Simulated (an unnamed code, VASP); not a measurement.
# One calculation of Ta5C, two programs

The input INCAR:

```
PREC = Accurate
ENCUT = 600
EDIFF = 1E-6
ISMEAR = 0
SIGMA = 0.1
LREAL = F
LASPH = T
NELM = 80
ALGO = Normal
ISIF = 3
LWAVE = F
LCHARG = F
GGA = PE
IBRION = 2
NSW = 100
EDIFFG = -0.01
```

Contents of KPOINTS:

```
regular mesh
0
Gamma
  12 12 4
```

POSCAR

```
Ta5C
1.0
    2.9602909399      0.0000000000      0.0000000000
   -1.4801454699      2.5636871565      0.0000000000
    0.0000000000      0.0000000000     13.0351339473
Ta C
5 1
Direct
    0.3333333333      0.6666666667      0.6102648666
    0.0000000000      0.0000000000      0.8063266003
    0.3333333333      0.6666666667      0.0000000000
    0.0000000000      0.0000000000      0.1936733997
    0.3333333333      0.6666666667      0.3897351334
    0.0000000000      0.0000000000      0.5000000000
```

Input for the unnamed code:

```yaml
crystal:
  lattice:
    - [2.9602909399, 0.0, 0.0]
    - [-1.4801454699, 2.5636871565, 0.0]
    - [0.0, 0.0, 13.0351339473]
  atoms:
    - { symbol: Ta, position: [0.3333333333, 0.6666666667, 0.6102648666] }
    - { symbol: Ta, position: [0.0, 0.0, 0.8063266003] }
    - { symbol: Ta, position: [0.3333333333, 0.6666666667, 0.0] }
    - { symbol: Ta, position: [0.0, 0.0, 0.1936733997] }
    - { symbol: Ta, position: [0.3333333333, 0.6666666667, 0.3897351334] }
    - { symbol: C, position: [0.0, 0.0, 0.5] }
basis:
  ecutwfc: 420
kpoints:
  mp_grid: { grid: [12, 12, 4] }
hamiltonian:
  xc: pbe
scf:
  occupations: { method: gaussian, width: 0.1 }
output:
  forces: true
  stress: true
  eigenvalues: true
relax:
  adjacent_minimum: "off"
  f_tol: 0.01
  max_steps: 80
  cell: { stress_tol: 0.05 }
```

Change from the starting cell: species swapped into the TmMg5 type (P3m1, No. 156).

Alike in both runs: task relaxation of cell and atoms; functional PBE; k mesh 12 × 12 × 4; occupations gaussian, width 0.1 eV; no spin polarisation.

```csv
,VASP,unnamed code
version,VASP 6.6.1,unnamed code
potentials or method,"VASP PAW PBE potentials, release 64 (Ta_pv, C)","scalar-relativistic, plane waves, PAW"
plane-wave cutoff (eV),600,420
valence electrons in the cell,59,69
```

VASP gave:

```
gap on the k mesh at the Fermi level, each at its own relaxed structure (eV)  : none
relaxed volume (Å³/atom)                                                      : 16.49
relaxed length of the cell vector where the two differ most in proportion (Å) : 2.951
```

Question: Estimate the unnamed code's values.

Answer: gap on the k mesh at the Fermi level, each at its own relaxed structure (eV): none; relaxed volume (Å³/atom): 16.48; relaxed length of the cell vector where the two differ most in proportion (Å): 2.951.

A gap of «none» marks a metal or a gap that the smearing closes. VASP's potentials hold 59 valence electrons a cell and the unnamed code's 69, so a difference there can come from the potentials and not from the codes.

Spin-orbit coupling is off throughout.

How long it took:

- unnamed code: 222 s of wall time on 1 thread of an Intel Xeon at 2.5 GHz (Skylake/Cascade Lake), started by `dft run input.yaml --threads 1 --pin off --max-ram 2560MiB --backend cpu --events-out ev --progress --plain --runs-dir out`.

Each time is that of a single run on a host shared with other jobs, which can slow it. The unnamed code's time covers its whole relaxation, of 6 steps. The unnamed code was a development build.
